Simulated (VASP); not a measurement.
Write the native input for VASP 6.6.1 that does the following.

| Property | Result |
| --- | --- |
| Task | relaxation of cell and atoms |
| Functional | HSE06 |
| Potentials or basis | VASP PAW PBE potentials, release 64 (Mg, O) |
| Cutoff | 600 eV |
| k mesh | 6 × 6 × 6 |
| Occupations | gaussian, width 0.02 eV |
| Spin | no spin polarisation |
| Dipole correction | no |
| Grid for exact exchange (PRECFOCK) | Normal |
| Further INCAR settings | ALGO = Normal; EDIFF = 1e-06; IBRION = 2; EDIFFG = -0.005; NSW = 100; ISIF = 3 |
| Share of exact exchange | 0.25 |
| Screening parameter | 0.2079 1/Å |

MgO:

```xyz
2
Lattice="0.0000 2.1085 2.1085 2.1085 0.0000 2.1085 2.1085 2.1085 0.0000" Properties=species:S:1:pos:R:3 pbc="T T T"
Mg    0.0000    0.0000    0.0000
O     2.1085    2.1085    2.1085
```

One way to write it, as run:

POSCAR

```
MgO
1.0
    0.0000000000      2.1085000000      2.1085000000
    2.1085000000      0.0000000000      2.1085000000
    2.1085000000      2.1085000000      0.0000000000
Mg O
1 1
Direct
    0.0000000000      0.0000000000      0.0000000000
    0.5000000000      0.5000000000      0.5000000000
```

INCAR.step1

```
SYSTEM = MgO
  PREC = Accurate
  ENCUT = 600
  EDIFF = 1E-5
  ISMEAR = 0
  SIGMA = 0.02
  LREAL = .FALSE.
  LASPH = .TRUE.
  NELM = 60
  ALGO = Normal
  LWAVE = .TRUE.
  LCHARG = .FALSE.
  GGA = PE
  NBANDS = 11
```

INCAR.step2

```
SYSTEM = MgO
  PREC = Accurate
  ENCUT = 600
  EDIFF = 1E-6
  ISMEAR = 0
  SIGMA = 0.02
  LREAL = .FALSE.
  LASPH = .TRUE.
  NELM = 60
  ALGO = Normal
  ISIF = 3
  LWAVE = .FALSE.
  LCHARG = .FALSE.
  GGA = PE
  LHFCALC = .TRUE.
  HFSCREEN = 0.2079
  PRECFOCK = Normal
  IBRION = 2
  NSW = 100
  EDIFFG = -0.005
  ISTART = 1
```

KPOINTS

```
Automatic mesh
0
G
  6 6 6
  0 0 0
```

Potentials or basis: VASP PAW PBE potentials, release 64 (Mg, O).

The run is started by

```console
$ cat potpaw_PBE.64/Mg/POTCAR potpaw_PBE.64/O/POTCAR > POTCAR
$ cp INCAR.step1 INCAR
$ mpirun -np 1 vasp_std > vasp.out
$ cp INCAR.step2 INCAR
$ mpirun -np 1 vasp_std > vasp.out
```

It gave:

```
Relaxed volume                        : 9.24 Å³/atom
Relaxed cell                          : a = 2.967 Å, b = 2.967 Å, c = 2.967 Å, α = 60.00°, β = 60.00°, γ = 60.00°
Space group after relaxing (to 0.1 Å) : Fm-3m (No. 225)
Energy gained by relaxing             : 1.0 meV/atom
Ionic steps                           : 3
Pressure after relaxing               : 0.0 GPa
Band gap on the k mesh                : 6.56 eV
```

Caveat: the k points lie up to 0.43 Å⁻¹ apart in the final cell; the PAW data sets were made with another functional, which shifts forces and pressure a little.

Wall time 8.6 min on 1 thread of Intel(R) Xeon(R) Platinum 8559C (Emerald Rapids), with other jobs on the host, peak memory 0.25 GiB.
